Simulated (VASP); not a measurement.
A run of VASP 6.6.1 is set up as follows.

INCAR

```
SYSTEM = Mg13Cu3
PREC     = Accurate       ! precision mode
ENCUT    = 520            ! plane-wave cutoff, eV
EDIFF    = 1E-6           ! SCF threshold, eV
ISMEAR   = 0              ! smearing method
SIGMA    = 0.1            ! smearing width, eV
LREAL    = Auto         
LASPH    = .True.         ! aspherical terms in the spheres
NELM     = 80             ! most SCF steps
ALGO     = Fast           ! electronic algorithm
ISIF     = 2              ! what is computed and relaxed
LWAVE    = .False.        ! write WAVECAR
LCHARG   = .False.        ! write CHGCAR
GGA      = PE             ! functional
NBANDS   = 44             ! bands
```

Contents of KPOINTS:

```
regular mesh
0
Gamma
  5 5 5
  0 0 0
```

POSCAR

```
Mg13Cu3
1.0
    6.2271440000     -0.0009340000      0.0012900000
   -0.0009340000      7.1104330000     -0.2640420000
    0.0012900000     -0.2640420000      7.1149070000
Mg Cu
13 3
Direct
    0.5001289687      0.0523989090      0.9631505541
    0.0000048570      0.4500892149      0.0503614649
    0.0000121177      0.9480162248      0.5524733889
    0.2426858790      0.2197080931      0.2807791723
    0.5000147368      0.9684698714      0.5320360083
    0.7573139642      0.2197241365      0.2806964386
    0.2427442943      0.7789596324      0.2079426239
    0.2427669847      0.2925325258      0.7215493121
    0.5001618070      0.5373036832      0.4480475632
    0.7575478290      0.7788468002      0.2080302303
    0.7575002345      0.2924986901      0.7216154704
    0.2493517152      0.7080701144      0.7923405110
    0.7507310006      0.7081516651      0.7923584663
    0.0001806265      0.0334819150      0.9633396801
    0.4999122162      0.4633138349      0.0371823308
    0.0001336869      0.5371616643      0.4671508872
```

Potentials or basis: VASP PAW PBE potentials, release 64 (Mg, Cu).

Launch:

```bash
$ cat potpaw_PBE.64/Mg/POTCAR potpaw_PBE.64/Cu/POTCAR > POTCAR
$ mpirun -np 1 vasp_std > vasp.out
```

Task: What does it give for the largest force?

Result: 0.113 eV/Å.

Task: Predict the pressure.

Result: 0.2 GPa.

Forces in eV/Å, atoms in the order of the input:
```
Mg  -0.001 -0.010 -0.003
Mg   0.003  0.000 -0.003
Mg   0.001  0.028 -0.029
Mg  -0.056 -0.066  0.067
Mg   0.000  0.002 -0.003
Mg   0.056 -0.069  0.070
Mg   0.068  0.039 -0.028
Mg   0.066  0.027 -0.041
Mg  -0.002  0.004  0.013
Mg  -0.068  0.045 -0.031
Mg  -0.066  0.029 -0.044
Mg  -0.041 -0.031  0.035
Mg   0.040 -0.035  0.037
Cu  -0.001  0.018 -0.013
Cu   0.002  0.008 -0.008
Cu  -0.001  0.012 -0.019
```

The PBE single point behind this (16 atoms in its input) needed 19 min on one MPI rank of Intel Xeon Platinum 8488C (Sapphire Rapids). The host was shared with other jobs.
